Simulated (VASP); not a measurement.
# SnO in VASP: single point with PBE+D3(BJ)

Aim: the single point of SnO with PBE+D3(BJ).

All numbers are computed with VASP 6.6.1; they aren't measurements. Logs are shortened: lines on timing, memory, paths and dates and some standing lists are left out, and cuts for length are marked.

## Step 1: The cell of the first run

The cell holds a slab with vacuum, 8 atoms: a = 4.723 Å, b = 4.723 Å, c = 18.955 Å, α = 90.00°, β = 90.00°, γ = 90.00°.

## Step 2: Single point, PBE+D3(BJ)

File INCAR:

```
PREC = Accurate
ENCUT = 520
EDIFF = 1E-6
ISMEAR = 0
SIGMA = 0.05
LREAL = False
LASPH = True
NELM = 120
ALGO = Normal
ISIF = 2
LWAVE = False
LCHARG = False
LDIPOL = True
IDIPOL = 3
DIPOL = 0.5 0.5 0.342
GGA = PE
IVDW = 12
NBANDS = 50
GGA_COMPAT = False
NELMDL = -8
```

File KPOINTS:

```
Automatic mesh
0
Gamma
  7 7 1
  0.5 0.5 0
```

File POSCAR:

```
SnO
1.0
    4.7229720650      0.0000000000      0.0000000000
    0.0000000000      4.7229720650      0.0000000000
    0.0000000000      0.0000000000     18.9550005206
Sn O
4 4
Direct
    0.0000000000      0.0000000000      0.2565945659
    0.5000000000      0.5000000000      0.2565945659
   -0.2000000000      0.8000000000      0.4268662711
    0.3000000000      1.3000000000      0.4268662711
    0.0000000000      0.5000000000      0.2757847595
    0.5000000000      0.0000000000      0.2374043723
   -0.2000000000      1.3000000000      0.4460564647
    0.3000000000      0.8000000000      0.4076760774
```

Potentials or basis: VASP PAW PBE potentials, release 64 (Sn_d, O).

On the command line:

```sh
$ cat potpaw_PBE.64/Sn_d/POTCAR potpaw_PBE.64/O/POTCAR > POTCAR
$ mpirun -np 1 vasp_std > vasp.out
```

OUTCAR:

```text
PREC = Accurate
   ENCUT = 520
   EDIFF = 1E-6
   ISMEAR = 0
   LREAL = False
   LASPH = True
   NELM = 120
   ISIF = 2
   GGA = PE
   IVDW = 12
   NELMDL = -8
 IVDW          = 12

 ion  position               nearest neighbor table
   1  0.000  0.000  0.257-   5 2.39   5 2.39   6 2.39   6 2.39   2 3.34   2 3.34   2 3.34   2 3.34
                             3 3.49
   2  0.500  0.500  0.257-   5 2.39   5 2.39   6 2.39   6 2.39   1 3.34   1 3.34   1 3.34   1 3.34
                             4 3.49
   3  0.800  0.800  0.427-   7 2.39   7 2.39   8 2.39   8 2.39   4 3.34   4 3.34   4 3.34   4 3.34
                             1 3.49
   4  0.300  0.300  0.427-   7 2.39   7 2.39   8 2.39   8 2.39   3 3.34   3 3.34   3 3.34   3 3.34
                             2 3.49
   5  0.000  0.500  0.276-   1 2.39   2 2.39   1 2.39   2 2.39
   6  0.500  0.000  0.237-   1 2.39   2 2.39   2 2.39   1 2.39
   7  0.800  0.300  0.446-   3 2.39   4 2.39   3 2.39   4 2.39
   8  0.300  0.800  0.408-   3 2.39   4 2.39   4 2.39   3 2.39

  LATTYP: Found a simple tetragonal cell.
 ALAT       =     4.7229720650
 C/A-ratio  =     4.0133628274

  Lattice vectors:

 A1 = (   4.7229720650,   0.0000000000,   0.0000000000)
 A2 = (   0.0000000000,   4.7229720650,   0.0000000000)
 A3 = (   0.0000000000,   0.0000000000,  18.9550005206)

Analysis of symmetry for initial positions (statically):
=====================================================================
 Subroutine PRICEL returns:
 Original cell was already a primitive cell.

 Routine SETGRP: Setting up the symmetry group for a
 simple tetragonal supercell.

 Subroutine GETGRP returns: Found  4 space group operations
 (whereof  1 operations were pure point group operations)
 out of a pool of 16 trial point group operations.

The static configuration has the point symmetry C_1 .
 The point group associated with its full space group is C_2h.

Analysis of symmetry for dynamics (positions and initial velocities):
=====================================================================
 Subroutine PRICEL returns:
 Original cell was already a primitive cell.

 Routine SETGRP: Setting up the symmetry group for a
 simple tetragonal supercell.

 Subroutine GETGRP returns: Found  4 space group operations
 (whereof  1 operations were pure point group operations)
 out of a pool of 16 trial point group operations.

The dynamic configuration has the point symmetry C_1 .
 The point group associated with its full space group is C_2h.

 Subroutine INISYM returns: Found  4 space group operations
 (whereof  1 operations are pure point group operations),
 and found     1 'primitive' translations

----------------------------------------------------------------------------------------

                                     Primitive cell

  volume of cell :     422.8191

  direct lattice vectors                    reciprocal lattice vectors
     4.722972065  0.000000000  0.000000000     0.211731085  0.000000000  0.000000000
     0.000000000  4.722972065  0.000000000     0.000000000  0.211731085  0.000000000
     0.000000000  0.000000000 18.955000521     0.000000000  0.000000000  0.052756527

  length of vectors
     4.722972065  4.722972065 18.955000521     0.211731085  0.211731085  0.052756527

  position of ions in fractional coordinates (direct lattice)
     0.000000000  0.000000000  0.256594566
     0.500000000  0.500000000  0.256594566
     0.800000000  0.800000000  0.426866271
     0.300000000  0.300000000  0.426866271
     0.000000000  0.500000000  0.275784759
     0.500000000  0.000000000  0.237404372
     0.800000000  0.300000000  0.446056465
     0.300000000  0.800000000  0.407676077

  ion indices of the primitive-cell ions
   primitive index   ion index
                 1           1
                 2           2
                 3           3
                 4           4
                 5           5
                 6           6
                 7           7
                 8           8

----------------------------------------------------------------------------------------

 KPOINTS: Automatic mesh

Automatic generation of k-mesh.
 Grid dimensions read from file:
 generate k-points for:    7    7    1

 Generating k-lattice:

  Cartesian coordinates                     Fractional coordinates (reciprocal lattice)
     0.030247298  0.000000000  0.000000000     0.142857143  0.000000000  0.000000000
     0.000000000  0.030247298  0.000000000     0.000000000  0.142857143  0.000000000
     0.000000000  0.000000000  0.052756527     0.000000000  0.000000000  1.000000000

  Length of vectors
     0.030247298  0.030247298  0.052756527

  Shift w.r.t. Gamma in fractional coordinates (k-lattice)
     0.500000000  0.500000000  0.000000000

 Subroutine IBZKPT returns following result:
 ===========================================

 Found     16 irreducible k-points:

 Following reciprocal coordinates:
            Coordinates               Weight
  0.071429  0.071429  0.000000      2.000000
 -0.071429  0.071429  0.000000      2.000000
  0.214286  0.071429  0.000000      4.000000
 -0.071429  0.214286  0.000000      4.000000
  0.357143  0.071429  0.000000      4.000000
 -0.071429  0.357143  0.000000      4.000000
[... 8 lines left out ...]
  0.500000  0.357143  0.000000      4.000000
  0.500000  0.500000  0.000000      1.000000
   k-points           NKPTS =     16   k-points in BZ     NKDIM =     16   number of bands    NBANDS=     50
   number of dos      NEDOS =    301   number of ions     NIONS =      8
   total plane-waves  NPLWV = 186624
   dimension x,y,z NGX =    36 NGY =   36 NGZ =  144
   dimension x,y,z NGXF=    72 NGYF=   72 NGZF=  288
   ions per type =               4   4
   NGX,Y,Z   is equivalent  to a cutoff of  12.67, 12.67, 12.63 a.u.
   NGXF,Y,Z  is equivalent  to a cutoff of  25.34, 25.34, 25.26 a.u.
 SYSTEM =  unknown system
   PREC   = accura    normal or accurate (medium, high low for compatibility)
   ISTART =      0    job   : 0-new  1-cont  2-samecut
   ICHARG =      2    charge: 1-file 2-atom 10-const
   ISPIN  =      1    spin polarized calculation?
   LNONCOLLINEAR =      F non collinear calculations
   LSORBIT =      F    spin-orbit coupling
   LASPH  =      T    aspherical Exc in radial PAW
   ENCUT  =  520.0 eV  38.22 Ry    6.18 a.u.   8.78  8.78 35.24*2*pi/ulx,y,z
   NELM   =    120;   NELMIN=  2; NELMDL= -8     # of ELM steps
   EDIFF  = 0.1E-05   stopping-criterion for ELM
   LREAL  =      F    real-space projection
   EDIFFG = 0.1E-04   stopping-criterion for IOM
   NSW    =      0    number of steps for IOM
   IBRION =     -1    ionic relax: 0-MD 1-quasi-New 2-CG
   NFREE  =      0    steps in history (QN), initial steepest desc. (CG)
   ISIF   =      2    stress and relaxation
   ISYM   =      2    0-nonsym 1-usesym 2-fastsym
   POTIM  = 0.5000    time-step for ionic-motion
   TEBEG  =    0.0;   TEEND  =   0.0 temperature during run
   PSTRESS=    0.0 pullay stress
   NELECT =      80.0000    total number of electrons
   NUPDOWN=      -1.0000    fix difference up-down
   EMIN   =  10.00;   EMAX   =-10.00  energy-range for DOS
   EFERMI =   0.00;   METHOD = LEGACY
   ISMEAR =     0;   SIGMA  =   0.05  broadening in eV -4-tet -1-fermi 0-gaus
   EFERMI_NEDOS =   21; number of points for ismear=-14 and -15
   IALGO  =     38    algorithm
   IMIX   =      4    mixing-type and parameters
     AMIX     =   0.40;   BMIX     =  1.00
     AMIX_MAG =   1.60;   BMIX_MAG =  1.00
  volume/ion in A,a.u.               =      52.85       356.67
  Fermi-wavevector in a.u.,A,eV,Ry     =   0.939839  1.776038 12.017981  0.883297
  Thomas-Fermi vector in A             =   2.067191
   LORBIT       =      0    0 simple, 1 ext, 2 COOP (PROOUT), +10 PAW based schemes
   GGA     = PE    functional components
   LHFCALC =     F    Hartree Fock is set to
   AEXX    =    0.0000 exact exchange contribution
   IVDW    =    12    specifies the selected vdW correction
   LEPSILON=     F    determine dielectric tensor
   LRPA    =     F    only Hartree local field effects (RPA)
 non-spin polarized calculation
 Gauss-broadening in eV      SIGMA  =   0.05
  energy-cutoff  :      520.00
  volume of cell :      422.82
 maximum number of plane-waves:     11422
   NGX = 17   NGY = 17   NGZ = 71

 dipolmoment           0.000000      0.000000     -0.000001 electrons x Angstroem

 number of electron      79.9999993 magnetization

 dipolmoment           0.000000      0.000000      0.000001 electrons x Angstroem

 Free energy of the ion-electron system (eV)
  ---------------------------------------------------
  ext. energy  EPLUGINS =         0.00000000
  ---------------------------------------------------
  free energy    TOTEN  =       -40.33495240 eV

  energy without entropy =      -40.33480602  energy(sigma->0) =      -40.33487921

 E-fermi :  -0.0847     XC(G=0):  -4.1261

 val. band max:       -0.1776554110   @ k =   0.5000   0.3571   0.0000
 cond. band min:       0.0092916550   @ k =  -0.2143   0.3571   0.0000
 fundamental gap:      0.1869470660
 Fermi energy:        -0.0846837603

 k-point     1 :       0.0714    0.0714    0.0000
  band No.  band energies     occupation
      1     -22.0232      2.00000
      2     -22.0191      2.00000
      3     -21.9852      2.00000
      4     -21.9714      2.00000
      5     -21.8498      2.00000
      6     -21.8496      2.00000
[... 42 lines left out ...]
     49       4.8240      0.00000
     50       4.8855      0.00000

 k-point     2 :      -0.0714    0.0714    0.0000
  band No.  band energies     occupation
      1     -22.0230      2.00000
      2     -22.0191      2.00000
      3     -21.9843      2.00000
      4     -21.9715      2.00000
      5     -21.8508      2.00000
      6     -21.8493      2.00000
[... 42 lines left out ...]
     49       4.7070      0.00000
     50       4.9871      0.00000

 k-point     3 :       0.2143    0.0714    0.0000
  band No.  band energies     occupation
      1     -21.9766      2.00000
      2     -21.9726      2.00000
      3     -21.9636      2.00000
      4     -21.9482      2.00000
      5     -21.8379      2.00000
      6     -21.8357      2.00000
[... 42 lines left out ...]
     49       4.6502      0.00000
     50       4.8839      0.00000

 k-point     4 :      -0.0714    0.2143    0.0000
  band No.  band energies     occupation
      1     -21.9760      2.00000
      2     -21.9726      2.00000
      3     -21.9613      2.00000
      4     -21.9482      2.00000
      5     -21.8434      2.00000
      6     -21.8420      2.00000
[... 575 lines left out ...]
 k-point    15 :       0.5000    0.3571    0.0000
  band No.  band energies     occupation
      1     -21.8986      2.00000
      2     -21.8911      2.00000
      3     -21.8855      2.00000
      4     -21.8746      2.00000
      5     -21.8570      2.00000
      6     -21.8399      2.00000
[... 42 lines left out ...]
     49       5.3850      0.00000
     50       5.4593      0.00000

 k-point    16 :       0.5000    0.5000    0.0000
  band No.  band energies     occupation
      1     -21.9000      2.00000
      2     -21.8923      2.00000
      3     -21.8863      2.00000
      4     -21.8769      2.00000
      5     -21.8609      2.00000
      6     -21.8421      2.00000
[... 42 lines left out ...]
     49       5.5828      0.00000
     50       5.7247      0.00000

------------------------ aborting loop because EDIFF is reached ----------------------------------------

 vacuum level on the upper side and lower side of the slab       (xc-potential included)        -0.137        -0.139

 Edisp (eV)   -1.22968

 E8    (eV) :    -0.5573

  FORCE on cell =-STRESS in cart. coord.  units (eV):
  Direction    XX          YY          ZZ          XY          YZ          ZX
  --------------------------------------------------------------------------------------
  -------------------------------------------------------------------------------------
  Total      -1.69508    -1.69508    -1.05909    -0.48456     0.47648     0.47648
  in kB      -6.42311    -6.42311    -4.01320    -1.83612     1.80551     1.80551
  external pressure =       -5.62 kB  Pullay stress =        0.00 kB

 VOLUME and BASIS-vectors are now :
 -----------------------------------------------------------------------------
  energy-cutoff  :      520.00
  volume of cell :      422.82
      direct lattice vectors                 reciprocal lattice vectors
     4.722972065  0.000000000  0.000000000     0.211731085  0.000000000  0.000000000
     0.000000000  4.722972065  0.000000000     0.000000000  0.211731085  0.000000000
     0.000000000  0.000000000 18.955000521     0.000000000  0.000000000  0.052756527

 POSITION                                       TOTAL-FORCE (eV/Angst)
 -----------------------------------------------------------------------------------
      0.00000      0.00000      4.86375         0.047563     -0.023951      0.372067
      2.36149      2.36149      4.86375        -0.023951      0.047563      0.372067
      3.77838      3.77838      8.09125         0.023951     -0.047563     -0.372067
      1.41689      1.41689      8.09125        -0.047563      0.023951     -0.372067
      0.00000      2.36149      5.22750        -0.156308     -0.156308     -0.379519
      2.36149      0.00000      4.50000        -0.040807     -0.040807     -0.136121
      3.77838      1.41689      8.45500         0.040807      0.040807      0.136121
      1.41689      3.77838      7.72750         0.156308      0.156308      0.379519
 -----------------------------------------------------------------------------------
    total drift:                                0.000036      0.000036      0.000609

  FREE ENERGIE OF THE ION-ELECTRON SYSTEM (eV)
  ---------------------------------------------------
  free  energy   TOTEN  =       -41.5646348813 eV

  energy  without entropy=      -41.5644885047  energy(sigma->0) =      -41.56456169

 vacuum level on the upper side and lower side of the slab         3.450         3.449
```

Run time: 16 min. Hardware: 1 thread of Oxide Virtual Turin-like, shared host; peak memory 0.53 GiB.

What came out:

| Item | Value |
| --- | --- |
| Free energy | -41.5646 eV |
| Largest force | 0.439 eV/Å |
| Band gap on the k mesh | zero (bands 40 and 41 overlap by 0.65 eV) |
| Dispersion energy per atom | -0.154 eV |

Forces in eV/Å, atoms in the order of the input:
```
Sn   0.048 -0.024  0.372
Sn  -0.024  0.048  0.372
Sn   0.024 -0.048 -0.372
Sn  -0.048  0.024 -0.372
O   -0.156 -0.156 -0.380
O   -0.041 -0.041 -0.136
O    0.041  0.041  0.136
O    0.156  0.156  0.380
```

Levels at points of the mesh, in eV from the Fermi level:
```csv
k point,band 36,band 37,band 38,band 39,band 40,band 41,band 42,band 43,band 44,band 45
"(0.50, 0.50, 0.00)",-2.80,-0.34,-0.26,0.11,0.44,0.51,0.53,0.53,0.59,1.54
```

Caveat: three body term missing; spin-orbit coupling is left out, which moves the levels of the heavy elements.

The gap in the log of VASP goes by the Fermi energy; the results here count the filled bands.